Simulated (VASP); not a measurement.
# PbSe (Fm-3m) in VASP: a run that goes wrong, beside a sound one

Two runs on PbSe: the first has a flaw, the second is sound.

Everything below comes from runs of VASP 6.6.1. Logs are shortened: lines on timing, memory, paths and dates and some standing lists are left out, and cuts for length are marked.

**1. The cell of the first run**

It takes space group Fm-3m (No. 225, cubic). The conventional cell has a = 6.121 Å, b = 6.121 Å, c = 6.121 Å, α = 90.00°, β = 90.00°, γ = 90.00°. Within 4.0 Å of Pb (site symmetry m-3m) lie 6 Se at 3.06 Å. Se (site symmetry m-3m) has 6 Pb at 3.06 Å within 4.0 Å.

**2. A run with an altered input**

INCAR reads:

```
ISMEAR = -5 ; SIGMA = 0.03
LWAVE = True ; LCHARG = False
NBANDS = 22 ; PREC = Accurate
LASPH = True ; LREAL = False
ALGO = Normal ; EDIFF = 1E-6
NELM = 70 ; GGA_COMPAT = False
ENCUT = 280 ; EFERMI = MIDGAP
GGA = PE
```

KPOINTS reads:

```
Automatic mesh
0
Gamma
  1 1 1
  0 0 0
```

POSCAR reads:

```
PbSe
1.0
    0.0000000000      3.0606500000      3.0606500000
    3.0606500000      0.0000000000      3.0606500000
    3.0606500000      3.0606500000      0.0000000000
Pb Se
1 1
Direct
    0.0000000000      0.0000000000      0.0000000000
    0.5000000000      0.5000000000      0.5000000000
```

Potentials or basis: VASP PAW PBE potentials, release 64 (Pb_d, Se).

Started as:

```bash
$ cat potpaw_PBE.64/Pb_d/POTCAR potpaw_PBE.64/Se/POTCAR > POTCAR
$ mpirun -np 1 vasp_std > vasp.out
```

OUTCAR:

```text
ISMEAR = -5
   PREC = Accurate
   LASPH = True
   LREAL = False
   EDIFF = 1E-6
   NELM = 70
   ENCUT = 280
   EFERMI = MIDGAP
   GGA = PE

|       ---->  I REFUSE TO CONTINUE WITH THIS SICK JOB ... BYE!!! <----       |
|                                                                             |
 -----------------------------------------------------------------------------
```

On the terminal:

```text
POSCAR found type information on POSCAR PbSe
 POSCAR found :  2 types and       2 ions
[... 17 lines left out ...]

1
```

stdout:

```text
POSCAR found type information on POSCAR PbSe
 POSCAR found :  2 types and       2 ions
 scaLAPACK will be used
 LDA part: xc-table for (Slater+PW92), standard interpolation
 -----------------------------------------------------------------------------
|                                                                             |
|     EEEEEEE  RRRRRR   RRRRRR   OOOOOOO  RRRRRR      ###     ###     ###     |
|     E        R     R  R     R  O     O  R     R     ###     ###     ###     |
|     E        R     R  R     R  O     O  R     R     ###     ###     ###     |
|     EEEEE    RRRRRR   RRRRRR   O     O  RRRRRR       #       #       #      |
|     E        R   R    R   R    O     O  R   R                               |
|     E        R    R   R    R   O     O  R    R      ###     ###     ###     |
|     EEEEEEE  R     R  R     R  OOOOOOO  R     R     ###     ###     ###     |
|                                                                             |
|     IBZKPT: tetrahedron method fails for NKPT<4. NKPT = 1                   |
|                                                                             |
|       ---->  I REFUSE TO CONTINUE WITH THIS SICK JOB ... BYE!!! <----       |
|                                                                             |
 -----------------------------------------------------------------------------

1
```

Run time: 0.6 s. Hardware: 1 thread of Intel Xeon Platinum 8488C (Sapphire Rapids), shared host.

The input was rejected before any iteration. The input was made wrong on purpose: tetrahedra on too few k points (ISMEAR = -5; KPAR = left out; k = 1 × 1 × 1).

**3. Band structure, TB-mBJ**

POSCAR is that of step 2.

INCAR.step1 reads:

```
ISMEAR = 0 ; SIGMA = 0.03
LWAVE = True ; LCHARG = False
NBANDS = 32 ; PREC = Accurate
LASPH = True ; LREAL = False
ALGO = Normal ; EDIFF = 1E-7
NELM = 120 ; GGA_COMPAT = False
ENCUT = 480 ; EFERMI = MIDGAP
GGA = PE
```

INCAR.step2 reads:

```
METAGGA = MBJ ; ISMEAR = 0
SIGMA = 0.03 ; LWAVE = False
LCHARG = False ; NBANDS = 32
PREC = Accurate ; LASPH = True
LREAL = False ; ALGO = Normal
EDIFF = 1E-7 ; NELM = 120
GGA_COMPAT = False ; ENCUT = 480
EFERMI = MIDGAP ; LMIXTAU = True
ISTART = 1
```

KPOINTS reads:

```
Automatic mesh
0
Gamma
  10 10 10
  0 0 0
```

KPOINTS_OPT reads:

```
path GXWKGLUWLK,UX
32
line-mode
reciprocal
 0.0000000000  0.0000000000  0.0000000000  G
 0.5000000000  0.0000000000  0.5000000000  X

 0.5000000000  0.0000000000  0.5000000000  X
 0.5000000000  0.2500000000  0.7500000000  W

 0.5000000000  0.2500000000  0.7500000000  W
 0.3750000000  0.3750000000  0.7500000000  K

 0.3750000000  0.3750000000  0.7500000000  K
 0.0000000000  0.0000000000  0.0000000000  G

 0.0000000000  0.0000000000  0.0000000000  G
 0.5000000000  0.5000000000  0.5000000000  L

 0.5000000000  0.5000000000  0.5000000000  L
 0.6250000000  0.2500000000  0.6250000000  U

 0.6250000000  0.2500000000  0.6250000000  U
 0.5000000000  0.2500000000  0.7500000000  W

 0.5000000000  0.2500000000  0.7500000000  W
 0.5000000000  0.5000000000  0.5000000000  L

 0.5000000000  0.5000000000  0.5000000000  L
 0.3750000000  0.3750000000  0.7500000000  K

 0.6250000000  0.2500000000  0.6250000000  U
 0.5000000000  0.0000000000  0.5000000000  X
```

Potentials or basis: VASP PAW PBE potentials, release 64 (Pb_d, Se).

Started as:

```bash
$ cat potpaw_PBE.64/Pb_d/POTCAR potpaw_PBE.64/Se/POTCAR > POTCAR
$ cp INCAR.step1 INCAR
$ mpirun -np 1 vasp_std > vasp.out
$ cp INCAR.step2 INCAR
$ mpirun -np 1 vasp_std > vasp.out
```

Run time: 7.8 min. Hardware: 1 thread of Intel Xeon Platinum 8488C (Sapphire Rapids), shared host; peak memory 0.24 GiB.

The run converged. Its results:

| Property | Result |
| --- | --- |
| Band gap on the k mesh | 0.86 eV |
| Band gap along the path | 0.86 eV |

Levels at the corners of the path, in eV from the valence-band top:
| point | band 6 | band 7 | band 8 | band 9 | band 10 | band 11 | band 12 | band 13 | band 14 | band 15 |
| --- | --- | --- | --- | --- | --- | --- | --- | --- | --- | --- |
| Γ | -13.55 | -5.97 | -2.05 | -2.05 | -2.05 | 5.09 | 5.09 | 5.09 | 6.74 | 6.74 |
| X | -12.19 | -7.10 | -4.87 | -3.28 | -3.28 | 4.18 | 5.95 | 5.95 | 6.42 | 11.03 |
| X | -12.19 | -7.10 | -4.87 | -3.28 | -3.28 | 4.18 | 5.95 | 5.95 | 6.42 | 11.03 |
| W | -12.17 | -7.76 | -4.17 | -4.17 | -0.94 | 2.28 | 5.28 | 5.28 | 8.10 | 8.10 |
| W | -12.17 | -7.76 | -4.17 | -4.17 | -0.94 | 2.28 | 5.28 | 5.28 | 8.10 | 8.10 |
| K | -12.20 | -7.79 | -4.49 | -2.80 | -2.35 | 3.72 | 4.24 | 5.77 | 6.26 | 10.20 |
| K | -12.20 | -7.79 | -4.49 | -2.80 | -2.35 | 3.72 | 4.24 | 5.77 | 6.26 | 10.20 |
| Γ | -13.55 | -5.97 | -2.05 | -2.05 | -2.05 | 5.09 | 5.09 | 5.09 | 6.74 | 6.74 |
| Γ | -13.55 | -5.97 | -2.05 | -2.05 | -2.05 | 5.09 | 5.09 | 5.09 | 6.74 | 6.74 |
| L | -12.54 | -8.57 | -1.66 | -1.66 | 0.00 | 0.86 | 2.00 | 2.00 | 9.32 | 10.06 |
| L | -12.54 | -8.57 | -1.66 | -1.66 | 0.00 | 0.86 | 2.00 | 2.00 | 9.32 | 10.06 |
| U | -12.20 | -7.79 | -4.49 | -2.80 | -2.35 | 3.72 | 4.24 | 5.77 | 6.26 | 10.20 |
| U | -12.20 | -7.79 | -4.49 | -2.80 | -2.35 | 3.72 | 4.24 | 5.77 | 6.26 | 10.20 |
| W | -12.17 | -7.76 | -4.17 | -4.17 | -0.94 | 2.28 | 5.28 | 5.28 | 8.10 | 8.10 |
| W | -12.17 | -7.76 | -4.17 | -4.17 | -0.94 | 2.28 | 5.28 | 5.28 | 8.10 | 8.10 |
| L | -12.54 | -8.57 | -1.66 | -1.66 | 0.00 | 0.86 | 2.00 | 2.00 | 9.32 | 10.06 |
| L | -12.54 | -8.57 | -1.66 | -1.66 | 0.00 | 0.86 | 2.00 | 2.00 | 9.32 | 10.06 |
| K | -12.20 | -7.79 | -4.49 | -2.80 | -2.35 | 3.72 | 4.24 | 5.77 | 6.26 | 10.20 |
| U | -12.20 | -7.79 | -4.49 | -2.80 | -2.35 | 3.72 | 4.24 | 5.77 | 6.26 | 10.20 |
| X | -12.19 | -7.10 | -4.87 | -3.28 | -3.28 | 4.18 | 5.95 | 5.95 | 6.42 | 11.03 |

Caveat: spin-orbit coupling is left out, which moves the levels of the heavy elements.
